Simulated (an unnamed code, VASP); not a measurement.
**CoNiO2 in VASP and in the unnamed code**

INCAR

```
SYSTEM = CoNiO2
PREC = Accurate
ENCUT = 700
EDIFF = 1E-6
ISMEAR = -1
SIGMA = 0.05
LREAL = .FALSE.
LASPH = .TRUE.
NELM = 200
ALGO = Normal
ISIF = 2
LWAVE = .FALSE.
LCHARG = .FALSE.
ISPIN = 2
MAGMOM = 2 4 0 0
LORBIT = 11
NUPDOWN = 6.0
LMAXMIX = 4
GGA = PS
NBANDS = 36
GGA_COMPAT = .FALSE.
```

Contents of KPOINTS:

```
Automatic mesh
0
G
  7 7 5
  0 0 0
```

Contents of POSCAR:

```
CoNiO2
1.0
    3.0143330000      0.0000000000      0.0000000000
    0.0000000000      3.0143330000      0.0000000000
    0.0000000000      0.0000000000      4.2222850000
Ni Co O
1 1 2
Direct
    0.0000000000      0.0000000000      0.0000000000
    0.5000000000      0.5000000000      0.5000000000
    0.0000000000      0.0000000000      0.5000000000
    0.5000000000      0.5000000000      0.0000000000
```

input.yaml

```yaml
crystal:
  lattice:
    - [3.014333, 0.0, 0.0]
    - [0.0, 3.014333, 0.0]
    - [0.0, 0.0, 4.222285]
  atoms:
    - { symbol: Ni, position: [0.0, 0.0, 0.0], spin: 2.0 }
    - { symbol: Co, position: [0.5, 0.5, 0.5], spin: 4.0 }
    - { symbol: O, position: [0.0, 0.0, 0.5] }
    - { symbol: O, position: [0.5, 0.5, 0.0] }
hamiltonian:
  xc: pbesol
  pseudopotentials: { kind: paw }
magnetization:
  spin_polarized: true
  initial_magnetization: 6.0
  spin_locking: { lock_magnetization: hard }
kpoints:
  mp_grid: { grid: [7, 7, 5] }
scf:
  occupations: { method: fermi_dirac, width: 0.05 }
  lower_state_search: "off"
output:
  forces: true
  stress: true
  eigenvalues: true
```

Alike in both runs: task single point; functional PBEsol; k mesh 7 × 7 × 5; occupations fermi-dirac, width 0.05 eV; collinear spin; fixed moment 6 μB.

|  | VASP | unnamed code |
| --- | --- | --- |
| version | VASP 6.6.1 | unnamed code |
| potentials or method | VASP PAW PBE potentials, release 64 (Ni_sv_GW, Co_sv, O) | unnamed-code PAW |
| plane-wave cutoff (eV) | 700 | 420 |
| valence electrons in the cell | 47 | 47 |

|  | VASP | unnamed code | unnamed code less VASP |
| --- | --- | --- | --- |
| pressure (GPa) | 1.1 | 1.7 | +0.52 |
| traceless stress, the component that is largest in VASP (GPa) | 0.77 | 0.73 | -0.040 |
| net moment per atom (μB) | 1.50 | 1.50 | 0.000 |
| size of the moment on the site where the two differ most (μB) | 1.73 | 1.67 | -0.054 |

VASP's potentials were made for PBE, not for PBEsol. Site moments also hang on the region over which each program counts them.

Run times:

- unnamed code: 3.2 s of wall time on 2 threads of an AMD EPYC 7R43 (Zen 3), started by `dft run input.yaml --threads 2 --pin off --max-ram 5632MiB --backend cpu --events-out ev --progress --plain --runs-dir out`.

Each run was timed once on a shared host, so it is rough. A run may also have computed things that aren't shown. The unnamed code was a development build.
